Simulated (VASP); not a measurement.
# Al4B3P (Pmmm) in VASP: relaxation of cell and atoms with PBE

Aim: the relaxation of cell and atoms of Al4B3P with PBE.

Everything below comes from runs of VASP 6.6.1. Logs are shortened: lines on timing, memory, paths and dates and some standing lists are left out, and cuts for length are marked.

**1. The cell of the first run**

It takes space group Pmmm (No. 47, orthorhombic). Conventional cell: a = 3.228 Å, b = 3.249 Å, c = 8.734 Å, α = 90.00°, β = 90.00°, γ = 90.00°. Within 2.6 Å of Al (site symmetry mm2) lie 2 Al at 1.87 Å and 6 B at 2.45 to 2.46 Å and 1 P at 2.52 Å. Al (site symmetry mm2) has 3 Al at 1.85 to 1.87 Å and 6 B at 2.42 to 2.47 Å within 2.5 Å. Within 3.3 Å of B (site symmetry mm2) lie 6 Al at 2.42 to 2.45 Å and 4 P at 2.82 Å and 7 B at 3.17 to 3.28 Å. B (site symmetry mmm) has 12 Al at 2.46 to 2.47 Å and 8 B at 3.17 to 3.25 Å within 3.3 Å. P (site symmetry mmm) has 2 Al at 2.52 Å and 8 B at 2.82 Å and 4 P at 3.23 to 3.25 Å within 3.3 Å.

The cell was generated, and may not be a known phase.

**2. Relaxation of cell and atoms, PBE**

INCAR

```
SYSTEM = Al4B3P
PREC = Accurate
ENCUT = 500
EDIFF = 1E-7
ISMEAR = 0
SIGMA = 0.2
LREAL = .False.
LASPH = .True.
NELM = 120
ALGO = Normal
ISIF = 3
LWAVE = .False.
LCHARG = .False.
GGA = PE
IBRION = 2
NSW = 36
EDIFFG = -0.08
GGA_COMPAT = .False.
NELMIN = 4
```

KPOINTS

```
regular mesh
0
Gamma
  5 5 2
  0 0 0
```

POSCAR

```
Al4B3P
1.0
    3.2275499000      0.0000000000      0.0000000000
    0.0000000000      3.2493576500      0.0000000000
    0.0000000000      0.0000000000      8.7340118700
Al B P
4 3 1
Direct
    0.5000000000      0.5000000000      0.2120000000
    0.5000000000      0.5000000000      0.7880000000
    0.5000000000      0.0000000000      0.1060000000
    0.5000000000      0.0000000000      0.8940000000
    0.0000000000      0.0000000000      0.3120000100
    0.0000000000      0.0000000000      0.6879999900
    0.0000000000      0.5000000000      0.0000000000
    0.5000000000      0.5000000000      0.5000000000
```

Potentials or basis: VASP PAW PBE potentials, release 64 (Al, B, P).

On the command line:

```bash
> cat potpaw_PBE.64/Al/POTCAR potpaw_PBE.64/B/POTCAR potpaw_PBE.64/P/POTCAR > POTCAR
> mpirun -np 1 vasp_std > vasp.out
```

OUTCAR:

```text
SYSTEM = Al4B3P
   PREC = Accurate
   ENCUT = 500
   EDIFF = 1E-7
   ISMEAR = 0
   LREAL = .False.
   LASPH = .True.
   NELM = 120
   ISIF = 3
   GGA = PE
   IBRION = 2
   NSW = 36
   EDIFFG = -0.08
   NELMIN = 4

 ion  position               nearest neighbor table
   1  0.500  0.500  0.212-   3 1.87   3 1.87   5 2.45   5 2.45   5 2.45   5 2.45   7 2.46   7 2.46
                             8 2.52   4 3.22   4 3.22
   2  0.500  0.500  0.788-   4 1.87   4 1.87   6 2.45   6 2.45   6 2.45   6 2.45   7 2.46   7 2.46
                             8 2.52   3 3.22   3 3.22
   3  0.500  0.000  0.106-   4 1.85   1 1.87   1 1.87   5 2.42   5 2.42   7 2.47   7 2.47   7 2.47
                             7 2.47   2 3.22   2 3.22
   4  0.500  0.000  0.894-   3 1.85   2 1.87   2 1.87   6 2.42   6 2.42   7 2.47   7 2.47   7 2.47
                             7 2.47   1 3.22   1 3.22
   5  0.000  0.000  0.312-   3 2.42   3 2.42   1 2.45   1 2.45   1 2.45   1 2.45
   6  0.000  0.000  0.688-   4 2.42   4 2.42   2 2.45   2 2.45   2 2.45   2 2.45
   7  0.000  0.500  0.000-   1 2.46   2 2.46   1 2.46   2 2.46   3 2.47   4 2.47   3 2.47   4 2.47
                             3 2.47   4 2.47   3 2.47   4 2.47
   8  0.500  0.500  0.500-   1 2.52   2 2.52

  LATTYP: Found a simple orthorhombic cell.
 ALAT       =     3.2275499000
 B/A-ratio  =     1.0067567507
 C/A-ratio  =     2.7060811267

  Lattice vectors:

 A1 = (   3.2275499000,   0.0000000000,   0.0000000000)
 A2 = (   0.0000000000,   3.2493576500,   0.0000000000)
 A3 = (   0.0000000000,   0.0000000000,   8.7340118700)

Analysis of symmetry for initial positions (statically):
=====================================================================
 Subroutine PRICEL returns:
 Original cell was already a primitive cell.

 Routine SETGRP: Setting up the symmetry group for a
 simple orthorhombic supercell.

 Subroutine GETGRP returns: Found  8 space group operations
 (whereof  8 operations were pure point group operations)
 out of a pool of  8 trial point group operations.

The static configuration has the point symmetry D_2h.

Analysis of symmetry for dynamics (positions and initial velocities):
=====================================================================
 Subroutine PRICEL returns:
 Original cell was already a primitive cell.

 Routine SETGRP: Setting up the symmetry group for a
 simple orthorhombic supercell.

 Subroutine GETGRP returns: Found  8 space group operations
 (whereof  8 operations were pure point group operations)
 out of a pool of  8 trial point group operations.

The dynamic configuration has the point symmetry D_2h.

 Subroutine INISYM returns: Found  8 space group operations
 (whereof  8 operations are pure point group operations),
 and found     1 'primitive' translations

----------------------------------------------------------------------------------------

                                     Primitive cell

  volume of cell :      91.5976

  direct lattice vectors                    reciprocal lattice vectors
     3.227549900  0.000000000  0.000000000     0.309832545  0.000000000  0.000000000
     0.000000000  3.249357650  0.000000000     0.000000000  0.307753134  0.000000000
     0.000000000  0.000000000  8.734011870     0.000000000  0.000000000  0.114494921

  length of vectors
     3.227549900  3.249357650  8.734011870     0.309832545  0.307753134  0.114494921

  position of ions in fractional coordinates (direct lattice)
     0.500000000  0.500000000  0.212000000
     0.500000000  0.500000000  0.788000000
     0.500000000  0.000000000  0.106000000
     0.500000000  0.000000000  0.894000000
     0.000000000  0.000000000  0.312000010
     0.000000000  0.000000000  0.687999990
     0.000000000  0.500000000  0.000000000
     0.500000000  0.500000000  0.500000000

  ion indices of the primitive-cell ions
   primitive index   ion index
                 1           1
                 2           2
                 3           3
                 4           4
                 5           5
                 6           6
                 7           7
                 8           8

----------------------------------------------------------------------------------------

 KPOINTS: regular mesh

Automatic generation of k-mesh.
 Grid dimensions read from file:
 generate k-points for:    5    5    2

 Generating k-lattice:

  Cartesian coordinates                     Fractional coordinates (reciprocal lattice)
     0.061966509  0.000000000  0.000000000     0.200000000  0.000000000  0.000000000
     0.000000000  0.061550627  0.000000000     0.000000000  0.200000000  0.000000000
     0.000000000  0.000000000  0.057247461     0.000000000  0.000000000  0.500000000

  Length of vectors
     0.061966509  0.061550627  0.057247461

  Shift w.r.t. Gamma in fractional coordinates (k-lattice)
     0.000000000  0.000000000  0.000000000

 Subroutine IBZKPT returns following result:
 ===========================================

 Found     18 irreducible k-points:

 Following reciprocal coordinates:
            Coordinates               Weight
  0.000000  0.000000  0.000000      1.000000
  0.200000  0.000000  0.000000      2.000000
  0.400000  0.000000  0.000000      2.000000
  0.000000  0.200000  0.000000      2.000000
  0.200000  0.200000  0.000000      4.000000
  0.400000  0.200000  0.000000      4.000000
[... 10 lines left out ...]
  0.200000  0.400000  0.500000      4.000000
  0.400000  0.400000  0.500000      4.000000
   k-points           NKPTS =     18   k-points in BZ     NKDIM =     18   number of bands    NBANDS=     18
   number of dos      NEDOS =    301   number of ions     NIONS =      8
   total plane-waves  NPLWV =  36864
   dimension x,y,z NGX =    24 NGY =   24 NGZ =   64
   dimension x,y,z NGXF=    48 NGYF=   48 NGZF=  128
   ions per type =               4   3   1
   NGX,Y,Z   is equivalent  to a cutoff of  12.36, 12.28, 12.18 a.u.
   NGXF,Y,Z  is equivalent  to a cutoff of  24.72, 24.56, 24.36 a.u.
 SYSTEM =  Al4B3P
   PREC   = accura    normal or accurate (medium, high low for compatibility)
   ISTART =      0    job   : 0-new  1-cont  2-samecut
   ICHARG =      2    charge: 1-file 2-atom 10-const
   ISPIN  =      1    spin polarized calculation?
   LNONCOLLINEAR =      F non collinear calculations
   LSORBIT =      F    spin-orbit coupling
   LASPH  =      T    aspherical Exc in radial PAW
   ENCUT  =  500.0 eV  36.75 Ry    6.06 a.u.   5.88  5.92 15.92*2*pi/ulx,y,z
   NELM   =    120;   NELMIN=  4; NELMDL= -5     # of ELM steps
   EDIFF  = 0.1E-06   stopping-criterion for ELM
   LREAL  =      F    real-space projection
   EDIFFG = -.8E-01   stopping-criterion for IOM
   NSW    =     36    number of steps for IOM
   IBRION =      2    ionic relax: 0-MD 1-quasi-New 2-CG
   NFREE  =      1    steps in history (QN), initial steepest desc. (CG)
   ISIF   =      3    stress and relaxation
   ISYM   =      2    0-nonsym 1-usesym 2-fastsym
   POTIM  = 0.5000    time-step for ionic-motion
   TEBEG  =    0.0;   TEEND  =   0.0 temperature during run
   PSTRESS=    0.0 pullay stress
   NELECT =      26.0000    total number of electrons
   NUPDOWN=      -1.0000    fix difference up-down
   EMIN   =  10.00;   EMAX   =-10.00  energy-range for DOS
   EFERMI =   0.00;   METHOD = LEGACY
   ISMEAR =     0;   SIGMA  =   0.20  broadening in eV -4-tet -1-fermi 0-gaus
   EFERMI_NEDOS =   21; number of points for ismear=-14 and -15
   IALGO  =     38    algorithm
   IMIX   =      4    mixing-type and parameters
     AMIX     =   0.40;   BMIX     =  1.00
     AMIX_MAG =   1.60;   BMIX_MAG =  1.00
  volume/ion in A,a.u.               =      11.45        77.27
  Fermi-wavevector in a.u.,A,eV,Ry     =   1.075898  2.033153 15.749519  1.157557
  Thomas-Fermi vector in A             =   2.211768
   LORBIT       =      0    0 simple, 1 ext, 2 COOP (PROOUT), +10 PAW based schemes
   GGA     = PE    functional components
   LHFCALC =     F    Hartree Fock is set to
   AEXX    =    0.0000 exact exchange contribution
   IVDW    =     0    specifies the selected vdW correction
   LEPSILON=     F    determine dielectric tensor
   LRPA    =     F    only Hartree local field effects (RPA)
 conjugate gradient relaxation of ions
 non-spin polarized calculation
 Gauss-broadening in eV      SIGMA  =   0.20
  energy-cutoff  :      500.00
  volume of cell :       91.60
 maximum number of plane-waves:      2347
 NGX is ok and might be reduce to    24

--------------------------------------- Ionic step        1  -------------------------------------------

 number of electron      25.9999997 magnetization

 Free energy of the ion-electron system (eV)
  ---------------------------------------------------
  ext. energy  EPLUGINS =         0.00000000
  ---------------------------------------------------
  free energy    TOTEN  =       -17.67266911 eV

  energy without entropy =      -17.61946783  energy(sigma->0) =      -17.64606847

------------------------ aborting loop because EDIFF is reached ----------------------------------------

  FORCE on cell =-STRESS in cart. coord.  units (eV):
  Direction    XX          YY          ZZ          XY          YZ          ZX
  --------------------------------------------------------------------------------------
  -------------------------------------------------------------------------------------
  Total      -12.1388504     63.0088415     41.2967968      0.0000000      0.0000000      0.0000000
  in kB     -212.3263438   1102.1172960    722.3417053      0.0000000      0.0000000      0.0000000
  external PRESSURE =     537.3775525 kB  Pullay stress =       0.0000000 kB
[... 107 lines left out ...]
  FREE ENERGIE OF THE ION-ELECTRON SYSTEM (eV)
  ---------------------------------------------------
  free  energy   TOTEN  =       -30.6636197446 eV

  energy  without entropy=      -30.5832188405  energy(sigma->0) =      -30.62341929

 E-fermi :   5.5629     XC(G=0):  -9.9591

 val. band max:        5.5535238178   @ k =   0.0000   0.0000   0.5000
 cond. band min:       5.6033238194   @ k =   0.2000   0.4000   0.5000
 fundamental gap:      0.0498000016
 Fermi energy:         5.5629015922

 k-point     1 :       0.0000    0.0000    0.0000
  band No.  band energies     occupation
      1      -6.1741      2.00000
      2      -4.8206      2.00000
      3      -4.4696      2.00000
      4      -1.6740      2.00000
      5       0.1079      2.00000
      6       2.2974      2.00000
[... 355 lines left out ...]
      5       0.7322      2.00000
      6       0.9894      2.00000
[... 10 lines left out ...]
     17       6.2806      0.00000
     18       6.3764      0.00000

[... ionic steps 4 to 19 ...]

--------------------------------------- Ionic step       20  -------------------------------------------

 number of electron      26.0000001 magnetization

------------------------ aborting loop because EDIFF is reached ----------------------------------------
[... 79 lines left out ...]
--------------------------------------- Ionic step       22  -------------------------------------------

 number of electron      26.0000001 magnetization

 Free energy of the ion-electron system (eV)
  ---------------------------------------------------
  ext. energy  EPLUGINS =         0.00000000
  ---------------------------------------------------
  free energy    TOTEN  =       -37.01243375 eV

  energy without entropy =      -36.98126585  energy(sigma->0) =      -36.99684980

 E-fermi :   7.5629     XC(G=0): -10.4648

 val. band max:        7.4618176683   @ k =   0.4000   0.0000   0.5000
 cond. band min:       7.5659572970   @ k =   0.4000   0.0000   0.0000
 fundamental gap:      0.1041396287
 Fermi energy:         7.5629090845

 k-point     1 :       0.0000    0.0000    0.0000
  band No.  band energies     occupation
      1      -5.9419      2.00000
      2      -5.1441      2.00000
      3      -4.7017      2.00000
      4      -3.4533      2.00000
      5      -1.0054      2.00000
      6       1.7835      2.00000
[... 402 lines left out ...]
  FREE ENERGIE OF THE ION-ELECTRON SYSTEM (eV)
  ---------------------------------------------------
  free  energy   TOTEN  =       -37.0124337512 eV

  energy  without entropy=      -36.9812658500  energy(sigma->0) =      -36.99684980

 reached required accuracy - stopping structural energy minimisation
```

Run time: 5.2 min. Hardware: 1 thread of Intel Xeon (Emerald Rapids), shared host; peak memory 0.2 GiB.

Results:

* Free energy: -37.0124 eV
* Relaxed volume: 13.21 Å³/atom
* Relaxed cell: a = 2.459 Å, b = 3.327 Å, c = 12.924 Å, α = 90.00°, β = 90.00°, γ = 90.00°
* Space group after relaxing (to 0.1 Å): Pmmm (No. 47)
* Energy gained by relaxing: 2417.5 meV/atom
* Ionic steps: 22
* Pressure after relaxing: 0.1 GPa
* Largest force after relaxing: 0.044 eV/Å
* Band gap on the k mesh: zero (bands 13 and 14 overlap by 3.19 eV)

Forces in eV/Å, atoms in the order of the input:
```
Al   0.000  0.000  0.041
Al   0.000  0.000 -0.041
Al   0.000  0.000 -0.044
Al   0.000  0.000  0.044
B    0.000  0.000  0.036
B    0.000  0.000 -0.036
B    0.000  0.000  0.000
P    0.000  0.000  0.000
```

Step by step:
| step | energy change (eV) | largest force (eV/Å) | pressure (GPa) | volume (Å³) |
| --- | --- | --- | --- | --- |
| 1 | 0.0000 | 12.6793 | 53.74 | 91.60 |
| 2 | -11.9927 | 1.5021 | -12.49 | 146.32 |
| 3 | -12.9910 | 2.3979 | -7.27 | 125.95 |
| 4 | -12.9884 | 2.4138 | -6.87 | 125.23 |
| 5 | -14.3629 | 1.8647 | -4.85 | 116.94 |
| 6 | -14.9440 | 3.2890 | 5.50 | 105.55 |
| 7 | -15.9951 | 2.9373 | 6.23 | 104.43 |
| 8 | -17.5427 | 2.1654 | 13.94 | 98.92 |
| 9 | -18.1340 | 1.1220 | -4.33 | 112.10 |
| 10 | -18.2422 | 1.0781 | -0.20 | 108.18 |
| 11 | -18.4868 | 0.8729 | -1.07 | 108.18 |
| 12 | -18.8323 | 1.0841 | -2.08 | 107.98 |
| 13 | -18.3879 | 0.4224 | 1.34 | 106.78 |
| 14 | -18.8571 | 1.0375 | -2.00 | 107.80 |
| 15 | -19.1005 | 0.6718 | -0.45 | 105.87 |
| 16 | -19.2018 | 0.4946 | 1.67 | 104.11 |
| 17 | -19.2043 | 0.5100 | 2.13 | 103.79 |
| 18 | -19.3135 | 0.3491 | 0.65 | 105.40 |
| 19 | -19.3166 | 0.3448 | 0.46 | 105.69 |
| 20 | -19.3362 | 0.1711 | -0.52 | 106.31 |
| 21 | -19.3365 | 0.1476 | -0.64 | 106.39 |
| 22 | -19.3398 | 0.0444 | 0.07 | 105.71 |

Final structure:
```
Al B P
1.0
     2.45870    0.00000    0.00000
     0.00000    3.32669    0.00000
     0.00000    0.00000   12.92394
Al B P
4 3 1
Direct
  0.50000 0.50000 0.31154
  0.50000 0.50000 0.68846
  0.50000 0.00000 0.10268
  0.50000 0.00000 0.89732
  0.00000 0.00000 0.24768
  0.00000 0.00000 0.75232
  0.00000 0.50000 0.00000
  0.50000 0.50000 0.50000
```

Caveat: the k points lie up to 0.51 Å⁻¹ apart in the final cell, too coarse for converged energies and pressures of a metal; the volume moved by over 15 % at a fixed basis, so the end points are rough; the relaxation stopped at a loose force limit of 0.08 eV/Å, so its end isn't a converged minimum.

The gap in the log of VASP goes by the Fermi energy; the results here count the filled bands.